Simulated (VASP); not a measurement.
# PdPt3Se8 (P1) in VASP: relaxation of cell and atoms with PBE

Aim: the relaxation of cell and atoms of PdPt3Se8 with PBE.

Program: VASP 6.6.1. These are calculated values, not measurements. Logs are shortened: lines on timing, memory, paths and dates and some standing lists are left out, and cuts for length are marked.

**1. The cell of the first run**

The typed cell holds 12 atoms: a = 6.284 Å, b = 6.534 Å, c = 7.610 Å, α = 88.70°, β = 91.82°, γ = 90.19°.

**2. Relaxation of cell and atoms, PBE**

The input, INCAR:

```
SYSTEM = PdPt3Se8
PREC = Accurate ; ENCUT = 500
EDIFF = 1E-7 ; ISMEAR = 0
SIGMA = 0.1 ; LREAL = .FALSE.
LASPH = .TRUE. ; NELM = 120
ALGO = Normal ; ISIF = 3
LWAVE = .FALSE. ; LCHARG = .FALSE.
GGA = PE ; IBRION = 2
NSW = 80 ; EDIFFG = -0.025
GGA_COMPAT = .FALSE. ; NELMIN = 4
```

The input, KPOINTS:

```
regular mesh
0
G
  2 2 2
  0 0 0
```

The input, POSCAR:

```
PdPt3Se8
1.0
   -6.2834796518      0.1005929473     -0.0140003234
    0.0352043530     -0.0746771151     -6.5330911251
    0.1203978729     -7.6085293722     -0.0852939168
Pd Pt Se
1 3 8
Direct
   -0.0242502677     -0.0066856589     -0.0057639384
    0.0122458193      0.0037766112      0.5011613940
    1.0007932947      0.4975862691      0.7545609566
    1.0047437318      0.5036524759      0.2521500810
    0.2165038080      0.3375099395      0.0058439544
    0.2090800768      0.3503966883      0.5026311905
    0.2105339805      0.8357371905      0.7492476579
    0.2110454346      0.8316364961      0.2423907565
    0.7783512019      0.1537751287      0.7420386381
    0.8017549230      0.1601756178      0.2460469661
    0.7896899667      0.6764911174      0.4975748083
    0.7895080304      0.6559481245      0.0121175351
```

Potentials or basis: VASP PAW PBE potentials, release 64 (Pd, Pt, Se).

Run with:

```bash
$ cat potpaw_PBE.64/Pd/POTCAR potpaw_PBE.64/Pt/POTCAR potpaw_PBE.64/Se/POTCAR > POTCAR
$ mpirun -np 1 vasp_std > vasp.out
```

OUTCAR:

```text
SYSTEM = PdPt3Se8
   PREC = Accurate
   ENCUT = 500
   EDIFF = 1E-7
   ISMEAR = 0
   LREAL = .FALSE.
   LASPH = .TRUE.
   NELM = 120
   ISIF = 3
   GGA = PE
   IBRION = 2
   NSW = 80
   EDIFFG = -0.025
   NELMIN = 4

 ion  position               nearest neighbor table
   1  0.976  0.993  0.994-   9 2.47  12 2.50  10 2.51   8 2.57   7 2.64   5 2.71
   2  0.012  0.004  0.501-   7 2.47  10 2.51  11 2.55   6 2.58   9 2.60   8 2.64
   3  0.001  0.498  0.755-   5 2.52   6 2.56   7 2.57  11 2.59  12 2.63   9 2.64
   4  0.005  0.504  0.252-  12 2.43   6 2.46   8 2.50  10 2.58   5 2.59  11 2.62
   5  0.217  0.338  0.006-   3 2.52   4 2.59   1 2.71
   6  0.209  0.350  0.503-   4 2.46   3 2.56   2 2.58
   7  0.211  0.836  0.749-   2 2.47   3 2.57   1 2.64
   8  0.211  0.832  0.242-   4 2.50   1 2.57   2 2.64
   9  0.778  0.154  0.742-   1 2.47   2 2.60   3 2.64
  10  0.802  0.160  0.246-   1 2.51   2 2.51   4 2.58
  11  0.790  0.676  0.498-   2 2.55   3 2.59   4 2.62
  12  0.790  0.656  0.012-   4 2.43   1 2.50   3 2.63

  LATTYP: Found a triclinic cell.
 ALAT       =     7.6099599150
 B/A-ratio  =     0.8257994086
 C/A-ratio  =     0.8585607323
 COS(alpha) =     0.0033427950
 COS(beta)  =     0.0227200808
 COS(gamma) =     0.0317980704

  Lattice vectors:

 A1 = (  -0.1203978729,   7.6085293722,   0.0852939168)
 A2 = (  -6.2834796518,   0.1005929473,  -0.0140003234)
 A3 = (  -0.0352043530,   0.0746771151,   6.5330911251)

Analysis of symmetry for initial positions (statically):
=====================================================================
 Subroutine PRICEL returns:
 Original cell was already a primitive cell.

 Routine SETGRP: Setting up the symmetry group for a
 triclinic supercell.

 Subroutine GETGRP returns: Found  1 space group operations
 (whereof  1 operations were pure point group operations)
 out of a pool of  2 trial point group operations.

The static configuration has the point symmetry C_1 .

Analysis of symmetry for dynamics (positions and initial velocities):
=====================================================================
 Subroutine PRICEL returns:
 Original cell was already a primitive cell.

 Routine SETGRP: Setting up the symmetry group for a
 triclinic supercell.

 Subroutine GETGRP returns: Found  1 space group operations
 (whereof  1 operations were pure point group operations)
[... 104 lines left out ...]
   NELM   =    120;   NELMIN=  4; NELMDL= -5     # of ELM steps
   EDIFF  = 0.1E-06   stopping-criterion for ELM
   LREAL  =      F    real-space projection
   EDIFFG = -.3E-01   stopping-criterion for IOM
   NSW    =     80    number of steps for IOM
   IBRION =      2    ionic relax: 0-MD 1-quasi-New 2-CG
   NFREE  =      1    steps in history (QN), initial steepest desc. (CG)
   ISIF   =      3    stress and relaxation
   ISYM   =      2    0-nonsym 1-usesym 2-fastsym
   POTIM  = 0.5000    time-step for ionic-motion
   TEBEG  =    0.0;   TEEND  =   0.0 temperature during run
   PSTRESS=    0.0 pullay stress
   NELECT =      88.0000    total number of electrons
   NUPDOWN=      -1.0000    fix difference up-down
   EMIN   =  10.00;   EMAX   =-10.00  energy-range for DOS
   EFERMI =   0.00;   METHOD = LEGACY
   ISMEAR =     0;   SIGMA  =   0.10  broadening in eV -4-tet -1-fermi 0-gaus
   EFERMI_NEDOS =   21; number of points for ismear=-14 and -15
   IALGO  =     38    algorithm
   IMIX   =      4    mixing-type and parameters
     AMIX     =   0.40;   BMIX     =  1.00
     AMIX_MAG =   1.60;   BMIX_MAG =  1.00
  volume/ion in A,a.u.               =      26.02       175.58
  Fermi-wavevector in a.u.,A,eV,Ry     =   1.073370  2.028374 15.675573  1.152122
  Thomas-Fermi vector in A             =   2.209167
   LORBIT       =      0    0 simple, 1 ext, 2 COOP (PROOUT), +10 PAW based schemes
   GGA     = PE    functional components
   LHFCALC =     F    Hartree Fock is set to
   AEXX    =    0.0000 exact exchange contribution
   IVDW    =     0    specifies the selected vdW correction
   LEPSILON=     F    determine dielectric tensor
   LRPA    =     F    only Hartree local field effects (RPA)
 conjugate gradient relaxation of ions
 non-spin polarized calculation
 Gauss-broadening in eV      SIGMA  =   0.10
  energy-cutoff  :      500.00
  volume of cell :      312.22
 maximum number of plane-waves:      7947
 NGX is ok and might be reduce to    48
   NGX = 23   NGY = 23   NGZ = 27

--------------------------------------- Ionic step        1  -------------------------------------------

 number of electron      88.0000002 magnetization

 Free energy of the ion-electron system (eV)
  ---------------------------------------------------
  ext. energy  EPLUGINS =         0.00000000
  ---------------------------------------------------
  free energy    TOTEN  =       -55.26773730 eV

  energy without entropy =      -55.26760779  energy(sigma->0) =      -55.26767255

------------------------ aborting loop because EDIFF is reached ----------------------------------------

  FORCE on cell =-STRESS in cart. coord.  units (eV):
  Direction    XX          YY          ZZ          XY          YZ          ZX
  --------------------------------------------------------------------------------------
  -------------------------------------------------------------------------------------
  Total       -3.5759909     -3.9374947     -4.9735596      4.4317498     -3.8141496     -1.5217965
  in kB      -18.3504862    -20.2055721    -25.5222231     22.7418820    -19.5726168     -7.8092219
  external PRESSURE =     -21.3594271 kB  Pullay stress =       0.0000000 kB
[... 119 lines left out ...]
  FREE ENERGIE OF THE ION-ELECTRON SYSTEM (eV)
  ---------------------------------------------------
  free  energy   TOTEN  =       -55.6698341476 eV

  energy  without entropy=      -55.6698262894  energy(sigma->0) =      -55.66983022

[... ionic steps 4 to 42 ...]

--------------------------------------- Ionic step       43  -------------------------------------------

 number of electron      87.9999989 magnetization

------------------------ aborting loop because EDIFF is reached ----------------------------------------
[... 87 lines left out ...]
--------------------------------------- Ionic step       45  -------------------------------------------

 number of electron      87.9999989 magnetization

 Free energy of the ion-electron system (eV)
  ---------------------------------------------------
  ext. energy  EPLUGINS =         0.00000000
  ---------------------------------------------------
  free energy    TOTEN  =       -55.85291369 eV

  energy without entropy =      -55.85175472  energy(sigma->0) =      -55.85233420

 E-fermi :   4.3191     XC(G=0):  -9.5908

 val. band max:        4.1596371634   @ k =   0.0000   0.0000   0.0000
 cond. band min:       4.4924630862   @ k =   0.0000   0.0000   0.0000
 fundamental gap:      0.3328259228
 Fermi energy:         4.3190639625

 k-point     1 :       0.0000    0.0000    0.0000
  band No.  band energies     occupation
      1     -10.3222      2.00000
      2      -8.9737      2.00000
      3      -8.9701      2.00000
      4      -8.8054      2.00000
      5      -8.7856      2.00000
      6      -8.6636      2.00000
[... 468 lines left out ...]
  FREE ENERGIE OF THE ION-ELECTRON SYSTEM (eV)
  ---------------------------------------------------
  free  energy   TOTEN  =       -55.8529136870 eV

  energy  without entropy=      -55.8517547201  energy(sigma->0) =      -55.85233420

 reached required accuracy - stopping structural energy minimisation
```

CONTCAR:

```text
PdPt3Se8
   1.00000000000000
    -5.9017297661068628    0.0241695176972866   -0.3072723079093193
    -0.2728956285663032   -0.0007112941173236   -6.4971250433159797
     0.0257656278065467   -7.5287820904996252    0.0026154684654632
  Pd              Pt              Se
     1     3     8
Direct
     0.0008301081393655    0.0001211210295176    0.0000868892375917
     0.9995834293316730    0.9999022145267195    0.4998916712215641
     0.9996240987750350    0.5000856085599318    0.7500538421407311
     0.9999127518340092    0.4999817307051028    0.2499065139863209
     0.2218124319660038    0.3158305418863067    0.0014309590916922
     0.2212775611276840    0.3147297992744467    0.5012909542509604
     0.2213135703363074    0.8142881510169250    0.7505223643955033
     0.2215879746048520    0.8143354342066612    0.2523830802641743
     0.7785526343641899    0.1851474306683484    0.7483247879202246
     0.7788114922691114    0.1854000879347940    0.2489350847013115
     0.7775796467817156    0.6848282597180412    0.4984410080336921
     0.7791143004700605    0.6853496205732076    0.9987328448562416

  0.00000000E+00  0.00000000E+00  0.00000000E+00
  0.00000000E+00  0.00000000E+00  0.00000000E+00
  0.00000000E+00  0.00000000E+00  0.00000000E+00
  0.00000000E+00  0.00000000E+00  0.00000000E+00
  0.00000000E+00  0.00000000E+00  0.00000000E+00
  0.00000000E+00  0.00000000E+00  0.00000000E+00
  0.00000000E+00  0.00000000E+00  0.00000000E+00
  0.00000000E+00  0.00000000E+00  0.00000000E+00
  0.00000000E+00  0.00000000E+00  0.00000000E+00
  0.00000000E+00  0.00000000E+00  0.00000000E+00
  0.00000000E+00  0.00000000E+00  0.00000000E+00
  0.00000000E+00  0.00000000E+00  0.00000000E+00
```

Run time: 71 min. Hardware: 1 thread of Oxide Virtual Turin-like, shared host; peak memory 0.4 GiB.

Results:

| Property | Result |
| --- | --- |
| Free energy | -55.8529 eV |
| Relaxed volume | 24.00 Å³/atom |
| Relaxed cell | a = 5.910 Å, b = 6.503 Å, c = 7.529 Å, α = 90.02°, β = 90.43°, γ = 84.61° |
| Space group after relaxing (to 0.1 Å) | P-1 (No. 2) |
| Energy gained by relaxing | 48.8 meV/atom |
| Ionic steps | 45 |
| Pressure after relaxing | 0.0 GPa |
| Largest force after relaxing | 0.021 eV/Å |
| Band gap on the k mesh | 0.33 eV |

Forces on the atoms (eV/Å):
```
Pd   0.006  0.005  0.005
Pt   0.000 -0.014  0.003
Pt  -0.009 -0.002  0.011
Pt  -0.002  0.002 -0.009
Se   0.002  0.017  0.003
Se  -0.014 -0.004 -0.008
Se  -0.007  0.009 -0.012
Se  -0.009  0.014 -0.009
Se   0.004 -0.001 -0.005
Se   0.015 -0.008  0.006
Se   0.000 -0.014 -0.001
Se   0.014 -0.003  0.015
```

Step by step:
```tsv
step	energy change (eV)	largest force (eV/Å)	pressure (GPa)	volume (Å³)
1	0.0000	1.8237	-2.14	312.22
3	-0.4021	0.9576	1.19	300.40
5	-0.4978	0.3658	-0.56	304.91
7	-0.5227	0.2339	0.25	302.44
9	-0.5396	0.1585	-0.22	303.56
11	-0.5448	0.1382	0.24	302.13
13	-0.5506	0.1219	-0.16	302.97
15	-0.5534	0.0824	0.10	302.01
17	-0.5555	0.0657	-0.09	302.26
19	-0.5570	0.0772	0.14	301.23
21	-0.5587	0.0748	-0.11	301.36
23	-0.5613	0.0798	0.07	299.78
25	-0.5632	0.0670	-0.20	299.62
27	-0.5648	0.0862	-0.10	298.43
29	-0.5651	0.1151	-0.03	297.58
31	-0.5693	0.1217	0.15	295.42
33	-0.5745	0.1001	-0.16	294.37
35	-0.5751	0.1351	-0.28	293.90
37	-0.5794	0.1209	0.08	290.98
39	-0.5828	0.1370	0.03	288.34
41	-0.5843	0.0447	-0.07	288.93
43	-0.5849	0.0385	0.04	288.03
45	-0.5852	0.0207	0.00	288.05
```

Final structure:
```cif
data_structure
_symmetry_space_group_name_H-M 'P 1'
_symmetry_Int_Tables_number 1
_cell_length_a 5.9098
_cell_length_b 6.5029
_cell_length_c 7.5288
_cell_angle_alpha 90.022
_cell_angle_beta 90.431
_cell_angle_gamma 84.615
_cell_volume 288.05
loop_
_atom_site_label
_atom_site_type_symbol
_atom_site_fract_x
_atom_site_fract_y
_atom_site_fract_z
_atom_site_occupancy
Pd1 Pd 0.00083 0.00012 0.00009 1
Pt1 Pt 0.99958 0.99990 0.49989 1
Pt2 Pt 0.99962 0.50009 0.75005 1
Pt3 Pt 0.99991 0.49998 0.24991 1
Se1 Se 0.22181 0.31583 0.00143 1
Se2 Se 0.22128 0.31473 0.50129 1
Se3 Se 0.22131 0.81429 0.75052 1
Se4 Se 0.22159 0.81434 0.25238 1
Se5 Se 0.77855 0.18515 0.74832 1
Se6 Se 0.77881 0.18540 0.24893 1
Se7 Se 0.77758 0.68483 0.49844 1
Se8 Se 0.77911 0.68535 0.99873 1
```

Caveat: the k points lie up to 0.53 Å⁻¹ apart in the final cell; spin-orbit coupling is left out, which moves the levels of the heavy elements. A k mesh can miss the band edges.
